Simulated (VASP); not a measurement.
# Te2Mo2Pt (P-3m1) in VASP: single point with PBE

Aim: the single point of Te2Mo2Pt with PBE.

All numbers are computed with VASP 6.6.1; they aren't measurements. Logs are shortened: lines on timing, memory, paths and dates and some standing lists are left out, and cuts for length are marked.

### Step 1. The cell of the first run

The structure is trigonal, space group P-3m1 (No. 164). The conventional cell has a = 4.462 Å, b = 4.462 Å, c = 7.726 Å, α = 90.00°, β = 90.00°, γ = 120.00°. Within 3.6 Å of Te (site symmetry 3m) lie 4 Mo at 2.70 to 2.93 Å and 3 Pt at 3.29 Å. Within 3.5 Å of Mo (site symmetry 3m) lie 3 Pt at 2.66 Å and 4 Te at 2.70 to 2.93 Å and 3 Mo at 2.89 Å. Pt (site symmetry -3m) has 6 Mo at 2.66 Å and 6 Te at 3.29 Å within 3.5 Å.

The cell was generated, and may not be a known phase.

### Step 2. Single point, PBE

INCAR

```
SYSTEM = Te2Mo2Pt
ALGO     = Normal         ! electronic algorithm
EDIFF    = 1E-6           ! SCF threshold, eV
ENCUT    = 500            ! plane-wave cutoff, eV
GGA      = PE             ! functional
GGA_COMPAT= .False.      
ISIF     = 2              ! what is computed and relaxed
ISMEAR   = 0              ! smearing method
LASPH    = .True.         ! aspherical terms in the spheres
LCHARG   = .False.        ! write CHGCAR
LREAL    = .False.        ! projectors in reciprocal space
LWAVE    = .False.        ! write WAVECAR
NBANDS   = 33             ! bands
NELM     = 120            ! most SCF steps
PREC     = Accurate       ! precision mode
SIGMA    = 0.2            ! smearing width, eV
```

KPOINTS

```
k-points
0
Gamma
  4 4 3
  0 0 0
```

POSCAR

```
Te2Mo2Pt
1.0
    4.4624597845      0.0000000028      0.0000000000
   -2.2312298947      3.8646035353      0.0000000000
    0.0000000000      0.0000000000      7.7255594365
Te Mo Pt
2 2 1
Direct
    0.3333333333      0.6666666667      0.7352191999
    0.6666666667      0.3333333333      0.2647808001
    0.3333333333      0.6666666667      0.0851055518
    0.6666666667      0.3333333333      0.9148944482
    0.0000000000      0.0000000000      0.0000000000
```

Potentials or basis: VASP PAW PBE potentials, release 64 (Te, Mo_sv, Pt).

On the command line:

```sh
$ cat potpaw_PBE.64/Te/POTCAR potpaw_PBE.64/Mo_sv/POTCAR potpaw_PBE.64/Pt/POTCAR > POTCAR
$ mpirun -np 1 vasp_std > vasp.out
```

OUTCAR:

```text
SYSTEM = Te2Mo2Pt
   EDIFF = 1E-6
   ENCUT = 500
   GGA = PE
   ISIF = 2
   ISMEAR = 0
   LASPH = .True.
   LREAL = .False.
   NELM = 120
   PREC = Accurate

 ion  position               nearest neighbor table
   1  0.333  0.667  0.735-   3 2.70   4 2.93   4 2.93   4 2.93   5 3.29   5 3.29   5 3.29
   2  0.667  0.333  0.265-   4 2.70   3 2.93   3 2.93   3 2.93   5 3.29   5 3.29   5 3.29
   3  0.333  0.667  0.085-   5 2.66   5 2.66   5 2.66   1 2.70   4 2.89   4 2.89   4 2.89   2 2.93
                             2 2.93   2 2.93
   4  0.667  0.333  0.915-   5 2.66   5 2.66   5 2.66   2 2.70   3 2.89   3 2.89   3 2.89   1 2.93
                             1 2.93   1 2.93
   5  0.000  0.000  0.000-   3 2.66   4 2.66   3 2.66   4 2.66   4 2.66   3 2.66   1 3.29   2 3.29
                             1 3.29   2 3.29   1 3.29   2 3.29

  LATTYP: Found a hexagonal cell.
 ALAT       =     4.4624597845
 C/A-ratio  =     1.7312334026

  Lattice vectors:

 A1 = (   4.4624597845,   0.0000000028,   0.0000000000)
 A2 = (  -2.2312298947,   3.8646035353,   0.0000000000)
 A3 = (   0.0000000000,   0.0000000000,   7.7255594365)

Analysis of symmetry for initial positions (statically):
=====================================================================
 Subroutine PRICEL returns:
 Original cell was already a primitive cell.

 Routine SETGRP: Setting up the symmetry group for a
 hexagonal supercell.

 Subroutine GETGRP returns: Found 12 space group operations
 (whereof 12 operations were pure point group operations)
 out of a pool of 24 trial point group operations.

The static configuration has the point symmetry D_3d.

Analysis of symmetry for dynamics (positions and initial velocities):
=====================================================================
 Subroutine PRICEL returns:
 Original cell was already a primitive cell.

 Routine SETGRP: Setting up the symmetry group for a
 hexagonal supercell.

 Subroutine GETGRP returns: Found 12 space group operations
 (whereof 12 operations were pure point group operations)
 out of a pool of 24 trial point group operations.

The dynamic configuration has the point symmetry D_3d.

 Subroutine INISYM returns: Found 12 space group operations
 (whereof 12 operations are pure point group operations),
 and found     1 'primitive' translations

----------------------------------------------------------------------------------------

                                     Primitive cell

  volume of cell :     133.2322

  direct lattice vectors                    reciprocal lattice vectors
     4.462459785  0.000000003  0.000000000     0.224091655  0.129379378  0.000000000
    -2.231229895  3.864603535  0.000000000    -0.000000000  0.258758755  0.000000000
     0.000000000  0.000000000  7.725559437     0.000000000  0.000000000  0.129440464

  length of vectors
     4.462459785  4.462459784  7.725559437     0.258758755  0.258758755  0.129440464

  position of ions in fractional coordinates (direct lattice)
     0.333333333  0.666666667  0.735219200
     0.666666667  0.333333333  0.264780800
     0.333333333  0.666666667  0.085105552
     0.666666667  0.333333333  0.914894448
     0.000000000  0.000000000  0.000000000

  ion indices of the primitive-cell ions
   primitive index   ion index
                 1           1
                 2           2
                 3           3
                 4           4
                 5           5

----------------------------------------------------------------------------------------

 KPOINTS: k-points

Automatic generation of k-mesh.
 Grid dimensions read from file:
 generate k-points for:    4    4    3

 Generating k-lattice:

  Cartesian coordinates                     Fractional coordinates (reciprocal lattice)
     0.056022914  0.032344844  0.000000000     0.250000000  0.000000000  0.000000000
    -0.000000000  0.064689689  0.000000000     0.000000000  0.250000000  0.000000000
     0.000000000  0.000000000  0.043146821     0.000000000  0.000000000  0.333333333

  Length of vectors
     0.064689689  0.064689689  0.043146821

  Shift w.r.t. Gamma in fractional coordinates (k-lattice)
     0.000000000  0.000000000  0.000000000

 Subroutine IBZKPT returns following result:
 ===========================================

 Found      9 irreducible k-points:

 Following reciprocal coordinates:
            Coordinates               Weight
  0.000000  0.000000  0.000000      1.000000
  0.250000  0.000000  0.000000      6.000000
  0.500000  0.000000  0.000000      3.000000
  0.250000  0.250000  0.000000      6.000000
  0.000000  0.000000  0.333333      2.000000
  0.250000  0.000000  0.333333      6.000000
  0.000000  0.250000  0.333333      6.000000
  0.500000  0.000000  0.333333      6.000000
  0.250000  0.250000  0.333333     12.000000
   k-points           NKPTS =      9   k-points in BZ     NKDIM =      9   number of bands    NBANDS=     33
   number of dos      NEDOS =    301   number of ions     NIONS =      5
   total plane-waves  NPLWV =  72576
   dimension x,y,z NGX =    36 NGY =   36 NGZ =   56
   dimension x,y,z NGXF=    72 NGYF=   72 NGZF=  112
   ions per type =               2   2   1
   NGX,Y,Z   is equivalent  to a cutoff of  13.41, 13.41, 12.05 a.u.
   NGXF,Y,Z  is equivalent  to a cutoff of  26.82, 26.82, 24.10 a.u.
 SYSTEM =  Te2Mo2Pt
   PREC   = accura    normal or accurate (medium, high low for compatibility)
   ISTART =      0    job   : 0-new  1-cont  2-samecut
   ICHARG =      2    charge: 1-file 2-atom 10-const
   ISPIN  =      1    spin polarized calculation?
   LNONCOLLINEAR =      F non collinear calculations
   LSORBIT =      F    spin-orbit coupling
   LASPH  =      T    aspherical Exc in radial PAW
   ENCUT  =  500.0 eV  36.75 Ry    6.06 a.u.   8.14  8.14 14.09*2*pi/ulx,y,z
   NELM   =    120;   NELMIN=  2; NELMDL= -5     # of ELM steps
   EDIFF  = 0.1E-05   stopping-criterion for ELM
   LREAL  =      F    real-space projection
   EDIFFG = 0.1E-04   stopping-criterion for IOM
   NSW    =      0    number of steps for IOM
   IBRION =     -1    ionic relax: 0-MD 1-quasi-New 2-CG
   NFREE  =      0    steps in history (QN), initial steepest desc. (CG)
   ISIF   =      2    stress and relaxation
   ISYM   =      2    0-nonsym 1-usesym 2-fastsym
   POTIM  = 0.5000    time-step for ionic-motion
   TEBEG  =    0.0;   TEEND  =   0.0 temperature during run
   PSTRESS=    0.0 pullay stress
   NELECT =      50.0000    total number of electrons
   NUPDOWN=      -1.0000    fix difference up-down
   EMIN   =  10.00;   EMAX   =-10.00  energy-range for DOS
   EFERMI =   0.00;   METHOD = LEGACY
   ISMEAR =     0;   SIGMA  =   0.20  broadening in eV -4-tet -1-fermi 0-gaus
   EFERMI_NEDOS =   21; number of points for ismear=-14 and -15
   IALGO  =     38    algorithm
   IMIX   =      4    mixing-type and parameters
     AMIX     =   0.40;   BMIX     =  1.00
     AMIX_MAG =   1.60;   BMIX_MAG =  1.00
  volume/ion in A,a.u.               =      26.65       179.82
  Fermi-wavevector in a.u.,A,eV,Ry     =   1.180851  2.231485 18.972087  1.394409
  Thomas-Fermi vector in A             =   2.317136
   LORBIT       =      0    0 simple, 1 ext, 2 COOP (PROOUT), +10 PAW based schemes
   GGA     = PE    functional components
   LHFCALC =     F    Hartree Fock is set to
   AEXX    =    0.0000 exact exchange contribution
   IVDW    =     0    specifies the selected vdW correction
   LEPSILON=     F    determine dielectric tensor
   LRPA    =     F    only Hartree local field effects (RPA)
 non-spin polarized calculation
 Gauss-broadening in eV      SIGMA  =   0.20
  energy-cutoff  :      500.00
  volume of cell :      133.23
 maximum number of plane-waves:      3407
 NGX is ok and might be reduce to    36

 number of electron      50.0000009 magnetization

 Free energy of the ion-electron system (eV)
  ---------------------------------------------------
  ext. energy  EPLUGINS =         0.00000000
  ---------------------------------------------------
  free energy    TOTEN  =       -33.85617038 eV

  energy without entropy =      -33.77808628  energy(sigma->0) =      -33.81712833

 E-fermi :   6.3105     XC(G=0):  -9.7877

 val. band max:        6.2966916787   @ k =   0.0000   0.2500   0.3333
 cond. band min:       6.3508042388   @ k =   0.2500   0.0000   0.0000
 fundamental gap:      0.0541125601
 Fermi energy:         6.3104670810

 k-point     1 :       0.0000    0.0000    0.0000
  band No.  band energies     occupation
      1     -54.5717      2.00000
      2     -54.4838      2.00000
      3     -28.8111      2.00000
      4     -28.8111      2.00000
      5     -28.6370      2.00000
      6     -28.5429      2.00000
[... 25 lines left out ...]
     32       9.0018      0.00000
     33      10.2875      0.00000

 k-point     2 :       0.2500    0.0000    0.0000
  band No.  band energies     occupation
      1     -54.5598      2.00000
      2     -54.4950      2.00000
      3     -28.8207      2.00000
      4     -28.8151      2.00000
      5     -28.6896      2.00000
      6     -28.5206      2.00000
[... 25 lines left out ...]
     32       9.4860      0.00000
     33      10.8646      0.00000

 k-point     3 :       0.5000    0.0000    0.0000
  band No.  band energies     occupation
      1     -54.5410      2.00000
      2     -54.5132      2.00000
      3     -28.8296      2.00000
      4     -28.8260      2.00000
      5     -28.7260      2.00000
      6     -28.5030      2.00000
[... 25 lines left out ...]
     32       9.7300      0.00000
     33      11.1667      0.00000

 k-point     4 :       0.2500    0.2500    0.0000
  band No.  band energies     occupation
      1     -54.5414      2.00000
      2     -54.5128      2.00000
      3     -28.8525      2.00000
      4     -28.7953      2.00000
      5     -28.7391      2.00000
      6     -28.4987      2.00000
[... 25 lines left out ...]
     32      10.2173      0.00000
     33      11.0187      0.00000

 k-point     5 :       0.0000    0.0000    0.3333
  band No.  band energies     occupation
      1     -54.5716      2.00000
      2     -54.4837      2.00000
      3     -28.8111      2.00000
      4     -28.8111      2.00000
      5     -28.6370      2.00000
      6     -28.5429      2.00000
[... 25 lines left out ...]
     32       9.0346      0.00000
     33       9.7450      0.00000

 k-point     6 :       0.2500    0.0000    0.3333
  band No.  band energies     occupation
      1     -54.5598      2.00000
      2     -54.4950      2.00000
      3     -28.8207      2.00000
      4     -28.8151      2.00000
      5     -28.6896      2.00000
      6     -28.5206      2.00000
[... 25 lines left out ...]
     32       9.8409      0.00000
     33      10.4156      0.00000

 k-point     7 :       0.0000    0.2500    0.3333
  band No.  band energies     occupation
      1     -54.5598      2.00000
      2     -54.4950      2.00000
      3     -28.8207      2.00000
      4     -28.8151      2.00000
      5     -28.6896      2.00000
      6     -28.5206      2.00000
[... 25 lines left out ...]
     32       9.9782      0.00000
     33      10.5312      0.00000

 k-point     8 :       0.5000    0.0000    0.3333
  band No.  band energies     occupation
      1     -54.5410      2.00000
      2     -54.5132      2.00000
      3     -28.8296      2.00000
      4     -28.8260      2.00000
      5     -28.7260      2.00000
      6     -28.5030      2.00000
[... 25 lines left out ...]
     32       9.8146      0.00000
     33      10.8533      0.00000

 k-point     9 :       0.2500    0.2500    0.3333
  band No.  band energies     occupation
      1     -54.5414      2.00000
      2     -54.5128      2.00000
      3     -28.8525      2.00000
      4     -28.7953      2.00000
      5     -28.7391      2.00000
      6     -28.4987      2.00000
[... 25 lines left out ...]
     32      10.6120      0.00000
     33      11.0180      0.00000

------------------------ aborting loop because EDIFF is reached ----------------------------------------

  FORCE on cell =-STRESS in cart. coord.  units (eV):
  Direction    XX          YY          ZZ          XY          YZ          ZX
  --------------------------------------------------------------------------------------
  -------------------------------------------------------------------------------------
  Total        0.0316109      0.0316109      0.0234205     -0.0000000     -0.0000000     -0.0000000
  in kB        0.3801356      0.3801356      0.2816421     -0.0000000     -0.0000000     -0.0000000
  external PRESSURE =       0.3473045 kB  Pullay stress =       0.0000000 kB

 VOLUME and BASIS-vectors are now :
 -----------------------------------------------------------------------------
  energy-cutoff  :      500.00
  volume of cell :      133.23
      direct lattice vectors                 reciprocal lattice vectors
     4.462459785  0.000000003  0.000000000     0.224091655  0.129379378  0.000000000
    -2.231229895  3.864603535  0.000000000    -0.000000000  0.258758755  0.000000000
     0.000000000  0.000000000  7.725559437     0.000000000  0.000000000  0.129440464

 POSITION                                       TOTAL-FORCE (eV/Angst)
 -----------------------------------------------------------------------------------
     -0.00000      2.57640      5.67998        -0.000000     -0.000000      0.001112
      2.23123      1.28820      2.04558        -0.000000      0.000000     -0.001112
     -0.00000      2.57640      0.65749         0.000000     -0.000000      0.010053
      2.23123      1.28820      7.06807        -0.000000      0.000000     -0.010053
      0.00000      0.00000      0.00000        -0.000000      0.000000      0.000000
 -----------------------------------------------------------------------------------
    total drift:                                0.000000     -0.000000      0.000000

  FREE ENERGIE OF THE ION-ELECTRON SYSTEM (eV)
  ---------------------------------------------------
  free  energy   TOTEN  =       -33.8561703765 eV

  energy  without entropy=      -33.7780862836  energy(sigma->0) =      -33.81712833
```

Wall time 67 s (1 thread of Intel Xeon (Emerald Rapids), shared host); peak memory 0.26 GiB.

What came out:

- Free energy: -33.8562 eV
- Pressure: 0.0 GPa
- Largest force: 0.010 eV/Å
- Band gap on the k mesh: zero (bands 25 and 26 overlap by 0.36 eV)

Forces on the atoms (eV/Å):
```
Te   0.000  0.000  0.001
Te   0.000  0.000 -0.001
Mo   0.000  0.000  0.010
Mo   0.000  0.000 -0.010
Pt   0.000  0.000  0.000
```

Levels at points of the mesh, in eV from the Fermi level:
```
           k point  band 21  band 22  band 23  band 24  band 25  band 26  band 27  band 28  band 29  band 30
(0.00, 0.00, 0.00)    -1.15    -1.15     0.08     0.08     0.33     0.33     1.55     1.81     1.81     2.11
(0.50, 0.00, 0.00)    -1.32    -0.97    -0.76    -0.71    -0.61     0.35     0.85     1.45     1.54     2.62
```

Caveat: the k points lie up to 0.41 Å⁻¹ apart; spin-orbit coupling is left out, which moves the levels of the heavy elements; this functional lacks dispersion, which binds layers or chains, so the pressure and a relaxed spacing across them are unreliable.

The gap in the log of VASP goes by the Fermi energy; the results here count the filled bands.